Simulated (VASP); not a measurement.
# Mo (Im-3m) in VASP: single point with PBE+D3(BJ)

Aim: the single point of Mo with PBE+D3(BJ).

Program: VASP 6.6.1. These are calculated values, not measurements. Logs are shortened: lines on timing, memory, paths and dates and some standing lists are left out, and cuts for length are marked.

## Step 1: The cell of the first run

Symmetry: Im-3m, No. 229, cubic system. Conventional cell: a = 3.130 Å, b = 3.130 Å, c = 3.130 Å, α = 90.00°, β = 90.00°, γ = 90.00°. Within 3.6 Å of Mo (site symmetry m-3m) lie 14 Mo at 2.71 to 3.13 Å.

## Step 2: Single point, PBE+D3(BJ)

INCAR reads:

```
SYSTEM = Mo
PREC = Accurate
ENCUT = 500
EDIFF = 1E-6
ISMEAR = 0
SIGMA = 0.1
LREAL = .False.
LASPH = .True.
NELM = 120
ALGO = Normal
ISIF = 2
LWAVE = .False.
LCHARG = .False.
GGA = PE
IVDW = 12
NBANDS = 13
GGA_COMPAT = .False.
```

KPOINTS reads:

```
Automatic mesh
0
Gamma
  18 18 18
  0 0 0
```

POSCAR reads:

```
Mo
1.0
   -1.5651160142      1.5651160142      1.5651160142
    1.5651160142     -1.5651160142      1.5651160142
    1.5651160142      1.5651160142     -1.5651160142
Mo
1
Direct
    0.0000000000      0.0000000000      0.0000000000
```

Potentials or basis: VASP PAW PBE potentials, release 64 (Mo_sv).

On the command line:

```sh
$ cat potpaw_PBE.64/Mo_sv/POTCAR > POTCAR
$ mpirun -np 1 vasp_std > vasp.out
```

OUTCAR:

```text
SYSTEM = Mo
   PREC = Accurate
   ENCUT = 500
   EDIFF = 1E-6
   ISMEAR = 0
   LREAL = .False.
   LASPH = .True.
   NELM = 120
   ISIF = 2
   GGA = PE
   IVDW = 12
 IVDW          = 12

 ion  position               nearest neighbor table
   1  0.000  0.000  0.000-

  LATTYP: Found a body centered cubic cell.
 ALAT       =     3.1302320284

  Lattice vectors:

 A1 = (  -1.5651160142,   1.5651160142,   1.5651160142)
 A2 = (   1.5651160142,  -1.5651160142,   1.5651160142)
 A3 = (   1.5651160142,   1.5651160142,  -1.5651160142)

Analysis of symmetry for initial positions (statically):
=====================================================================
 Subroutine PRICEL returns:
 Original cell was already a primitive cell.

 Routine SETGRP: Setting up the symmetry group for a
 body centered cubic supercell.

 Subroutine GETGRP returns: Found 48 space group operations
 (whereof 48 operations were pure point group operations)
 out of a pool of 48 trial point group operations.

The static configuration has the point symmetry O_h .

Analysis of symmetry for dynamics (positions and initial velocities):
=====================================================================
 Subroutine PRICEL returns:
 Original cell was already a primitive cell.

 Routine SETGRP: Setting up the symmetry group for a
 body centered cubic supercell.

 Subroutine GETGRP returns: Found 48 space group operations
 (whereof 48 operations were pure point group operations)
 out of a pool of 48 trial point group operations.

The dynamic configuration has the point symmetry O_h .

 Subroutine INISYM returns: Found 48 space group operations
 (whereof 48 operations are pure point group operations),
 and found     1 'primitive' translations

----------------------------------------------------------------------------------------

                                     Primitive cell

  volume of cell :      15.3356

  direct lattice vectors                    reciprocal lattice vectors
    -1.565116014  1.565116014  1.565116014     0.000000000  0.319465136  0.319465136
     1.565116014 -1.565116014  1.565116014     0.319465136  0.000000000  0.319465136
     1.565116014  1.565116014 -1.565116014     0.319465136  0.319465136  0.000000000

  length of vectors
     2.710860456  2.710860456  2.710860456     0.451791928  0.451791928  0.451791928

  position of ions in fractional coordinates (direct lattice)
     0.000000000  0.000000000  0.000000000

  ion indices of the primitive-cell ions
   primitive index   ion index
                 1           1

----------------------------------------------------------------------------------------

 KPOINTS: Automatic mesh

Automatic generation of k-mesh.
 Grid dimensions read from file:
 generate k-points for:   18   18   18

 Generating k-lattice:

  Cartesian coordinates                     Fractional coordinates (reciprocal lattice)
     0.000000000  0.017748063  0.017748063     0.055555556  0.000000000  0.000000000
     0.017748063  0.000000000  0.017748063     0.000000000  0.055555556  0.000000000
     0.017748063  0.017748063  0.000000000     0.000000000  0.000000000  0.055555556

  Length of vectors
     0.025099552  0.025099552  0.025099552

  Shift w.r.t. Gamma in fractional coordinates (k-lattice)
     0.000000000  0.000000000  0.000000000

 Subroutine IBZKPT returns following result:
 ===========================================

 Found    195 irreducible k-points:

 Following reciprocal coordinates:
            Coordinates               Weight
  0.000000  0.000000  0.000000      1.000000
  0.055556  0.000000  0.000000     12.000000
  0.111111  0.000000  0.000000     12.000000
  0.166667  0.000000  0.000000     12.000000
  0.222222  0.000000  0.000000     12.000000
  0.277778  0.000000  0.000000     12.000000
[... 16 lines left out ...]
  0.333333  0.111111  0.000000     48.000000
  0.388889  0.111111  0.000000     48.000000
 [... further k-points ...]
   k-points           NKPTS =    195   k-points in BZ     NKDIM =    195   number of bands    NBANDS=     13
   number of dos      NEDOS =    301   number of ions     NIONS =      1
   total plane-waves  NPLWV =   8000
   dimension x,y,z NGX =    20 NGY =   20 NGZ =   20
   dimension x,y,z NGXF=    40 NGYF=   40 NGZF=   40
   ions per type =               1
   NGX,Y,Z   is equivalent  to a cutoff of  12.27, 12.27, 12.27 a.u.
   NGXF,Y,Z  is equivalent  to a cutoff of  24.53, 24.53, 24.53 a.u.
 SYSTEM =  Mo
   PREC   = accura    normal or accurate (medium, high low for compatibility)
   ISTART =      0    job   : 0-new  1-cont  2-samecut
   ICHARG =      2    charge: 1-file 2-atom 10-const
   ISPIN  =      1    spin polarized calculation?
   LNONCOLLINEAR =      F non collinear calculations
   LSORBIT =      F    spin-orbit coupling
   LASPH  =      T    aspherical Exc in radial PAW
   ENCUT  =  500.0 eV  36.75 Ry    6.06 a.u.   4.94  4.94  4.94*2*pi/ulx,y,z
   NELM   =    120;   NELMIN=  2; NELMDL= -5     # of ELM steps
   EDIFF  = 0.1E-05   stopping-criterion for ELM
   LREAL  =      F    real-space projection
   EDIFFG = 0.1E-04   stopping-criterion for IOM
   NSW    =      0    number of steps for IOM
   IBRION =     -1    ionic relax: 0-MD 1-quasi-New 2-CG
   NFREE  =      0    steps in history (QN), initial steepest desc. (CG)
   ISIF   =      2    stress and relaxation
   ISYM   =      2    0-nonsym 1-usesym 2-fastsym
   POTIM  = 0.5000    time-step for ionic-motion
   TEBEG  =    0.0;   TEEND  =   0.0 temperature during run
   PSTRESS=    0.0 pullay stress
   NELECT =      14.0000    total number of electrons
   NUPDOWN=      -1.0000    fix difference up-down
   EMIN   =  10.00;   EMAX   =-10.00  energy-range for DOS
   EFERMI =   0.00;   METHOD = LEGACY
   ISMEAR =     0;   SIGMA  =   0.10  broadening in eV -4-tet -1-fermi 0-gaus
   EFERMI_NEDOS =   21; number of points for ismear=-14 and -15
   IALGO  =     38    algorithm
   IMIX   =      4    mixing-type and parameters
     AMIX     =   0.40;   BMIX     =  1.00
     AMIX_MAG =   1.60;   BMIX_MAG =  1.00
  volume/ion in A,a.u.               =      15.34       103.49
  Fermi-wavevector in a.u.,A,eV,Ry     =   1.588124  3.001119 34.315753  2.522137
  Thomas-Fermi vector in A             =   2.687176
   LORBIT       =      0    0 simple, 1 ext, 2 COOP (PROOUT), +10 PAW based schemes
   GGA     = PE    functional components
   LHFCALC =     F    Hartree Fock is set to
   AEXX    =    0.0000 exact exchange contribution
   IVDW    =    12    specifies the selected vdW correction
   LEPSILON=     F    determine dielectric tensor
   LRPA    =     F    only Hartree local field effects (RPA)
 non-spin polarized calculation
 Gauss-broadening in eV      SIGMA  =   0.10
  energy-cutoff  :      500.00
  volume of cell :       15.34
 maximum number of plane-waves:       402
   NGX =  9   NGY =  9   NGZ =  9

 number of electron      13.9999998 magnetization

 Free energy of the ion-electron system (eV)
  ---------------------------------------------------
  ext. energy  EPLUGINS =         0.00000000
  ---------------------------------------------------
  free energy    TOTEN  =       -10.92238652 eV

  energy without entropy =      -10.92007808  energy(sigma->0) =      -10.92123230

 E-fermi :  12.9290     XC(G=0): -13.4988

 val. band max:       12.9232624442   @ k =  -0.3889   0.4444   0.2778
 cond. band min:      12.9436337607   @ k =   0.3889   0.1111   0.0000
 fundamental gap:      0.0203713165
 Fermi energy:        12.9289585555

 k-point     1 :       0.0000    0.0000    0.0000
  band No.  band energies     occupation
      1     -48.3804      2.00000
      2     -21.6011      2.00000
      3     -21.6011      2.00000
      4     -21.6011      2.00000
      5       5.6062      2.00000
      6      11.5025      2.00000
      7      11.5025      2.00000
      8      11.5025      2.00000
      9      14.6001      0.00000
     10      14.6001      0.00000
     11      27.7643      0.00000
     12      27.7643      0.00000
     13      27.7643      0.00000

 k-point     2 :       0.0556    0.0000    0.0000
  band No.  band energies     occupation
      1     -48.3720      2.00000
      2     -21.6493      2.00000
      3     -21.6159      2.00000
      4     -21.6015      2.00000
      5       5.7465      2.00000
      6      11.4224      2.00000
      7      11.4897      2.00000
      8      11.6341      2.00000
      9      14.4794      0.00000
     10      14.6018      0.00000
     11      27.8721      0.00000
     12      28.0008      0.00000
     13      28.0506      0.00000

 k-point     3 :       0.1111    0.0000    0.0000
  band No.  band energies     occupation
      1     -48.3476      2.00000
      2     -21.7867      2.00000
      3     -21.6583      2.00000
      4     -21.6026      2.00000
      5       6.1461      2.00000
      6      11.2002      2.00000
      7      11.4334      2.00000
      8      12.0237      2.00000
      9      14.2146      0.00000
     10      14.6123      0.00000
     11      28.1321      0.00000
     12      28.6898      0.00000
     13      28.7661      0.00000
[... 305 lines left out ...]
 k-point    23 :       0.3333    0.1111    0.0000
  band No.  band energies     occupation
      1     -48.1183      2.00000
      2     -22.8926      2.00000
      3     -22.0662      2.00000
      4     -21.6765      2.00000
      5       8.0350      2.00000
      6       9.7039      2.00000
      7      12.3015      2.00000
      8      14.3826      0.00000
      9      15.4214      0.00000
     10      17.5424      0.00000
     11      25.7632      0.00000
     12      26.5383      0.00000
     13      31.1059      0.00000

 k-point    24 :       0.3889    0.1111    0.0000
  band No.  band energies     occupation
      1     -48.0944      2.00000
      2     -22.9957      2.00000
      3     -22.1154      2.00000
      4     -21.6787      2.00000
      5       7.8887      2.00000
      6       9.5740      2.00000
      7      12.9436      0.83559
      8      14.5083      0.00000
      9      15.6836      0.00000
     10      18.4403      0.00000
     11      24.8793      0.00000
     12      25.7879      0.00000
     13      30.1700      0.00000

 [... further k-points ...]

------------------------ aborting loop because EDIFF is reached ----------------------------------------

 Edisp (eV)   -0.72826

 E8    (eV) :    -0.3433

  FORCE on cell =-STRESS in cart. coord.  units (eV):
  Direction    XX          YY          ZZ          XY          YZ          ZX
  --------------------------------------------------------------------------------------
  -------------------------------------------------------------------------------------
  Total       0.05802     0.05802     0.05802     0.00000     0.00000     0.00000
  in kB       6.06180     6.06180     6.06180     0.00000     0.00000     0.00000
  external pressure =        6.06 kB  Pullay stress =        0.00 kB

 VOLUME and BASIS-vectors are now :
 -----------------------------------------------------------------------------
  energy-cutoff  :      500.00
  volume of cell :       15.34
      direct lattice vectors                 reciprocal lattice vectors
    -1.565116014  1.565116014  1.565116014     0.000000000  0.319465136  0.319465136
     1.565116014 -1.565116014  1.565116014     0.319465136  0.000000000  0.319465136
     1.565116014  1.565116014 -1.565116014     0.319465136  0.319465136  0.000000000

 POSITION                                       TOTAL-FORCE (eV/Angst)
 -----------------------------------------------------------------------------------
      0.00000      0.00000      0.00000         0.000000      0.000000      0.000000
 -----------------------------------------------------------------------------------
    total drift:                                0.000000     -0.000000      0.000000

  FREE ENERGIE OF THE ION-ELECTRON SYSTEM (eV)
  ---------------------------------------------------
  free  energy   TOTEN  =       -11.6506457167 eV

  energy  without entropy=      -11.6483372704  energy(sigma->0) =      -11.64949149
```

Run time: 16 s. Hardware: 1 thread of Intel Xeon 8481C, shared host; peak memory 0.16 GiB.

What came out:

```
Free energy                : -11.6506 eV
Pressure                   : 0.6 GPa
Band gap on the k mesh     : zero (bands 7 and 8 overlap by 5.49 eV)
Dispersion energy per atom : -0.728 eV
```

The gap in the log of VASP goes by the Fermi energy; the results here count the filled bands.